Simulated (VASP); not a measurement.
# Rh6N in VASP: single point with PBE+D3(BJ)

Aim: the single point of Rh6N with PBE+D3(BJ).

Program: VASP 6.6.1. These are calculated values, not measurements. Logs are shortened: lines on timing, memory, paths and dates and some standing lists are left out, and cuts for length are marked.

## Step 1: The cell of the first run

The cell holds a slab with vacuum, 14 atoms: a = 5.365 Å, b = 5.365 Å, c = 23.157 Å, α = 90.00°, β = 90.00°, γ = 120.00°.

## Step 2: Single point, PBE+D3(BJ)

INCAR

```
SYSTEM = Rh6N
ALGO = Normal ; DIPOL = 0.5 0.5 0.468
EDIFF = 1E-6 ; ENCUT = 520
GGA = PE ; IDIPOL = 3
ISIF = 2 ; ISMEAR = 0
IVDW = 12 ; LASPH = .True.
LCHARG = .True. ; LDIPOL = .True.
LELF = .True. ; LREAL = .False.
LVACPOTAV = .True. ; LVHAR = .True.
LWAVE = .False. ; NBANDS = 108
NELM = 60 ; PREC = Accurate
SIGMA = 0.1
```

KPOINTS

```
k-points
0
Gamma
  4 4 1
  0 0 0
```

POSCAR

```
Rh6N
1.0
    5.3647950069      0.0000000000      0.0000000000
   -2.6823975034      4.6460487620      0.0000000000
    0.0000000000      0.0000000000     23.1566367805
Rh N
12 2
Direct
    0.3333333333      0.1666666667      0.3454733119
    0.3333333333      0.6666666667      0.3454733119
    0.8333333333      0.1666666667      0.3454733119
    0.8333333333      0.6666666667      0.3454733119
    0.6652581436      0.3305025479      0.4389925984
    0.6652622459      0.8347099396      0.4389871264
    0.1666684149      0.3333083876      0.4376332951
    0.1694637263      0.8347114476      0.4389887159
    0.0006164169      0.4993562793      0.5303232802
    0.0006115843      0.0011947495      0.5303229282
    0.4987768313      0.4993609141      0.5303250677
    0.5000003672     -0.0000232598      0.5385729242
    0.4999641239     -0.0002222593      0.6218449414
    0.4999310700     -0.0003944642      0.6701386585
```

Potentials or basis: VASP PAW PBE potentials, release 64 (Rh_pv, N).

Launch:

```bash
$ cat potpaw_PBE.64/Rh_pv/POTCAR potpaw_PBE.64/N/POTCAR > POTCAR
$ mpirun -np 1 vasp_std > vasp.out
```

OUTCAR:

```text
SYSTEM = Rh6N
   EDIFF = 1E-6
   ENCUT = 520
   GGA = PE
   ISIF = 2
   ISMEAR = 0
   IVDW = 12
   LASPH = .True.
   LREAL = .False.
   NELM = 60
   PREC = Accurate
 IVDW          = 12

 ion  position               nearest neighbor table
   1  0.333  0.167  0.345-   7 2.64   5 2.66   8 2.66   2 2.68   2 2.68   4 2.68   4 2.68   3 2.68
                             3 2.68
   2  0.333  0.667  0.345-   7 2.64   8 2.66   6 2.66   1 2.68   1 2.68   3 2.68   3 2.68   4 2.68
                             4 2.68
   3  0.833  0.167  0.345-   7 2.64   5 2.66   6 2.66   4 2.68   4 2.68   2 2.68   2 2.68   1 2.68
                             1 2.68
   4  0.833  0.667  0.345-   6 2.67   8 2.67   5 2.67   3 2.68   3 2.68   1 2.68   1 2.68   2 2.68
                             2 2.68
   5  0.665  0.331  0.439-  11 2.63   9 2.63   3 2.66   1 2.66   8 2.66   6 2.66   4 2.67   7 2.68
                             7 2.68   6 2.70   8 2.70  12 2.77
   6  0.665  0.835  0.439-  10 2.63  11 2.63   2 2.66   3 2.66   5 2.66   8 2.66   4 2.67   7 2.68
                             7 2.68   8 2.70   5 2.70  12 2.77
   7  0.167  0.333  0.438-   1 2.64   3 2.64   2 2.64   9 2.64  10 2.64  11 2.64   5 2.68   8 2.68
                             6 2.68   6 2.68   8 2.68   5 2.68
   8  0.169  0.835  0.439-  10 2.63   9 2.63   2 2.66   1 2.66   5 2.66   6 2.66   4 2.67   7 2.68
                             7 2.68   6 2.70   5 2.70  12 2.77
   9  0.001  0.499  0.530-   5 2.63   8 2.63   7 2.64  11 2.67  10 2.67  12 2.69  12 2.69  10 2.69
                            11 2.69
  10  0.001  0.001  0.530-   8 2.63   6 2.63   7 2.64   9 2.67  11 2.67  12 2.69  12 2.69  11 2.69
                             9 2.69
  11  0.499  0.499  0.530-   5 2.63   6 2.63   7 2.64   9 2.67  10 2.67  12 2.69  12 2.69  10 2.69
                             9 2.69
  12  0.500  1.000  0.539-  13 1.93  11 2.69   9 2.69  10 2.69   9 2.69  10 2.69  11 2.69   5 2.77
                             8 2.77   6 2.77
  13  0.500  1.000  0.622-  14 1.12  12 1.93
  14  0.500  1.000  0.670-  13 1.12

  LATTYP: Found a hexagonal cell.
 ALAT       =     5.3647950069
 C/A-ratio  =     4.3164066382

  Lattice vectors:

 A1 = (   5.3647950069,   0.0000000000,   0.0000000000)
 A2 = (  -2.6823975034,   4.6460487620,   0.0000000000)
 A3 = (   0.0000000000,   0.0000000000,  23.1566367805)

Analysis of symmetry for initial positions (statically):
=====================================================================
 Subroutine PRICEL returns:
 Original cell was already a primitive cell.

 Routine SETGRP: Setting up the symmetry group for a
 hexagonal supercell.

 Subroutine GETGRP returns: Found  1 space group operations
 (whereof  1 operations were pure point group operations)
 out of a pool of 24 trial point group operations.

The static configuration has the point symmetry C_1 .

Analysis of symmetry for dynamics (positions and initial velocities):
=====================================================================
 Subroutine PRICEL returns:
 Original cell was already a primitive cell.

 Routine SETGRP: Setting up the symmetry group for a
 hexagonal supercell.

 Subroutine GETGRP returns: Found  1 space group operations
 (whereof  1 operations were pure point group operations)
 out of a pool of 24 trial point group operations.

The dynamic configuration has the point symmetry C_1 .

 Subroutine INISYM returns: Found  1 space group operations
 (whereof  1 operations are pure point group operations),
 and found     1 'primitive' translations

----------------------------------------------------------------------------------------

                                     Primitive cell

  volume of cell :     577.1815

  direct lattice vectors                    reciprocal lattice vectors
     5.364795007  0.000000000  0.000000000     0.186400412  0.107618328  0.000000000
    -2.682397503  4.646048762  0.000000000     0.000000000  0.215236656  0.000000000
     0.000000000  0.000000000 23.156636781     0.000000000  0.000000000  0.043184164

  length of vectors
     5.364795007  5.364795007 23.156636781     0.215236656  0.215236656  0.043184164

  position of ions in fractional coordinates (direct lattice)
     0.333333333  0.166666667  0.345473312
     0.333333333  0.666666667  0.345473312
     0.833333333  0.166666667  0.345473312
     0.833333333  0.666666667  0.345473312
     0.665258144  0.330502548  0.438992598
     0.665262246  0.834709940  0.438987126
     0.166668415  0.333308388  0.437633295
     0.169463726  0.834711448  0.438988716
[... 52 lines left out ...]
  0.000000  0.000000  0.000000      1.000000
  0.250000 -0.000000  0.000000      2.000000
  0.000000  0.250000  0.000000      2.000000
 -0.250000  0.250000  0.000000      2.000000
  0.500000 -0.000000  0.000000      1.000000
  0.000000  0.500000  0.000000      1.000000
  0.500000  0.500000  0.000000      1.000000
  0.250000  0.250000  0.000000      2.000000
 -0.250000  0.500000  0.000000      2.000000
  0.500000  0.250000  0.000000      2.000000
   k-points           NKPTS =     10   k-points in BZ     NKDIM =     10   number of bands    NBANDS=    108
   number of dos      NEDOS =    301   number of ions     NIONS =     14
   total plane-waves  NPLWV = 288000
   dimension x,y,z NGX =    40 NGY =   40 NGZ =  180
   dimension x,y,z NGXF=    80 NGYF=   80 NGZF=  360
   ions per type =              12   2
   NGX,Y,Z   is equivalent  to a cutoff of  12.40, 12.40, 12.92 a.u.
   NGXF,Y,Z  is equivalent  to a cutoff of  24.79, 24.79, 25.85 a.u.
 SYSTEM =  Rh6N
   PREC   = accura    normal or accurate (medium, high low for compatibility)
   ISTART =      0    job   : 0-new  1-cont  2-samecut
   ICHARG =      2    charge: 1-file 2-atom 10-const
   ISPIN  =      1    spin polarized calculation?
   LNONCOLLINEAR =      F non collinear calculations
   LSORBIT =      F    spin-orbit coupling
   LASPH  =      T    aspherical Exc in radial PAW
   ENCUT  =  520.0 eV  38.22 Ry    6.18 a.u.   9.97  9.97 43.06*2*pi/ulx,y,z
   NELM   =     60;   NELMIN=  2; NELMDL= -5     # of ELM steps
   EDIFF  = 0.1E-05   stopping-criterion for ELM
   LREAL  =      F    real-space projection
   EDIFFG = 0.1E-04   stopping-criterion for IOM
   NSW    =      0    number of steps for IOM
   IBRION =     -1    ionic relax: 0-MD 1-quasi-New 2-CG
   NFREE  =      0    steps in history (QN), initial steepest desc. (CG)
   ISIF   =      2    stress and relaxation
   ISYM   =      2    0-nonsym 1-usesym 2-fastsym
   POTIM  = 0.5000    time-step for ionic-motion
   TEBEG  =    0.0;   TEEND  =   0.0 temperature during run
   PSTRESS=    0.0 pullay stress
   NELECT =     190.0000    total number of electrons
   NUPDOWN=      -1.0000    fix difference up-down
   EMIN   =  10.00;   EMAX   =-10.00  energy-range for DOS
   EFERMI =   0.00;   METHOD = LEGACY
   ISMEAR =     0;   SIGMA  =   0.10  broadening in eV -4-tet -1-fermi 0-gaus
   EFERMI_NEDOS =   21; number of points for ismear=-14 and -15
   IALGO  =     38    algorithm
   IMIX   =      4    mixing-type and parameters
     AMIX     =   0.40;   BMIX     =  1.00
     AMIX_MAG =   1.60;   BMIX_MAG =  1.00
  volume/ion in A,a.u.               =      41.23       278.22
  Fermi-wavevector in a.u.,A,eV,Ry     =   1.130373  2.136096 17.384761  1.277744
  Thomas-Fermi vector in A             =   2.267070
   LORBIT       =      0    0 simple, 1 ext, 2 COOP (PROOUT), +10 PAW based schemes
   GGA     = PE    functional components
   LHFCALC =     F    Hartree Fock is set to
   AEXX    =    0.0000 exact exchange contribution
   IVDW    =    12    specifies the selected vdW correction
   LEPSILON=     F    determine dielectric tensor
   LRPA    =     F    only Hartree local field effects (RPA)
 non-spin polarized calculation
 Gauss-broadening in eV      SIGMA  =   0.10
  energy-cutoff  :      520.00
  volume of cell :      577.18
 maximum number of plane-waves:     15616
   NGX = 19   NGY = 19   NGZ = 87

 dipolmoment           0.000000      0.000000     -0.004150 electrons x Angstroem

 number of electron     190.0000004 magnetization

 dipolmoment           0.000000      0.000000      0.022433 electrons x Angstroem

 Free energy of the ion-electron system (eV)
  ---------------------------------------------------
  ext. energy  EPLUGINS =         0.00000000
  ---------------------------------------------------
  free energy    TOTEN  =       -97.91646020 eV

  energy without entropy =      -97.79472581  energy(sigma->0) =      -97.85559301

 E-fermi :   0.0859     XC(G=0):  -5.2194

 val. band max:        0.0652308738   @ k =   0.2500   0.2500   0.0000
 cond. band min:       0.1103273725   @ k =  -0.2500   0.2500   0.0000
 fundamental gap:      0.0450964987
 Fermi energy:         0.0859463100

 k-point     1 :       0.0000    0.0000    0.0000
  band No.  band energies     occupation
      1     -47.0559      2.00000
      2     -47.0558      2.00000
      3     -47.0284      2.00000
      4     -46.9835      2.00000
      5     -46.9227      2.00000
      6     -46.8818      2.00000
[... 1089 lines left out ...]
    106       1.3076      0.00000
    107       1.5714      0.00000
 [bands above 107 left out]

------------------------ aborting loop because EDIFF is reached ----------------------------------------

 Edisp (eV)   -5.48093

 E8    (eV) :    -2.5368

  FORCE on cell =-STRESS in cart. coord.  units (eV):
  Direction    XX          YY          ZZ          XY          YZ          ZX
  --------------------------------------------------------------------------------------
  -------------------------------------------------------------------------------------
  Total      -5.81494    -5.81715     1.25513    -0.00072     0.00318    -0.00178
  in kB     -16.14149   -16.14762     3.48406    -0.00200     0.00883    -0.00495
  external pressure =       -9.60 kB  Pullay stress =        0.00 kB

 VOLUME and BASIS-vectors are now :
 -----------------------------------------------------------------------------
  energy-cutoff  :      520.00
  volume of cell :      577.18
      direct lattice vectors                 reciprocal lattice vectors
     5.364795007  0.000000000  0.000000000     0.186400412  0.107618328  0.000000000
    -2.682397503  4.646048762  0.000000000     0.000000000  0.215236656  0.000000000
     0.000000000  0.000000000 23.156636781     0.000000000  0.000000000  0.043184164

 POSITION                                       TOTAL-FORCE (eV/Angst)
 -----------------------------------------------------------------------------------
      1.34120      0.77434      8.00000         0.161906     -0.093542      0.046561
     -0.00000      3.09737      8.00000         0.000042      0.186407      0.046397
      4.02360      0.77434      8.00000        -0.161682     -0.093464      0.046610
      2.68240      3.09737      8.00000         0.000110     -0.000359     -0.153383
      2.68243      1.53553     10.16559         0.000277     -0.000622     -0.000863
      1.32997      3.87810     10.16547        -0.000708      0.000512     -0.000527
      0.00008      1.54857     10.13412        -0.000462      0.000411      0.002065
     -1.32989      3.87811     10.16550         0.000912      0.000281     -0.000747
     -1.33617      2.32003     12.28050         0.000207     -0.000190      0.004022
      0.00008      0.00555     12.28050        -0.000017      0.000737      0.004108
      1.33635      2.32006     12.28054        -0.000522     -0.000378      0.003679
      0.00006      4.64594     12.47154         0.000181     -0.000409      0.045910
      0.00040      4.64502     14.39984        -0.000493      0.001269     -1.363298
      0.00069      4.64422     15.51816         0.000248     -0.000654      1.319465
 -----------------------------------------------------------------------------------
    total drift:                               -0.000019      0.000048     -0.000751

  FREE ENERGIE OF THE ION-ELECTRON SYSTEM (eV)
  ---------------------------------------------------
  free  energy   TOTEN  =      -103.3973880522 eV

  energy  without entropy=     -103.2756536583  energy(sigma->0) =     -103.33652086

 vacuum level on the upper side and lower side of the slab         5.314         5.151
```

Run time: 35 min. Hardware: 1 thread of Intel Xeon Platinum 8259CL at 2.50GHz (Skylake/Cascade Lake), shared host; peak memory 0.88 GiB.

What came out:

| Property | Result |
| --- | --- |
| Free energy | -103.3974 eV |
| Largest force | 1.363 eV/Å |
| Band gap on the k mesh | zero (bands 95 and 96 overlap by 0.85 eV) |
| Dispersion energy per atom | -0.391 eV |

Forces in eV/Å, atoms in the order of the input:
```
Rh   0.162 -0.094  0.047
Rh   0.000  0.186  0.046
Rh  -0.162 -0.093  0.047
Rh   0.000  0.000 -0.153
Rh   0.000 -0.001 -0.001
Rh  -0.001  0.001 -0.001
Rh   0.000  0.000  0.002
Rh   0.001  0.000 -0.001
Rh   0.000  0.000  0.004
Rh   0.000  0.001  0.004
Rh  -0.001  0.000  0.004
Rh   0.000  0.000  0.046
N    0.000  0.001 -1.363
N    0.000 -0.001  1.319
```

Caveat: the standard files for N, O and F lose accuracy on very short bonds.

The gap in the log of VASP goes by the Fermi energy; the results here count the filled bands.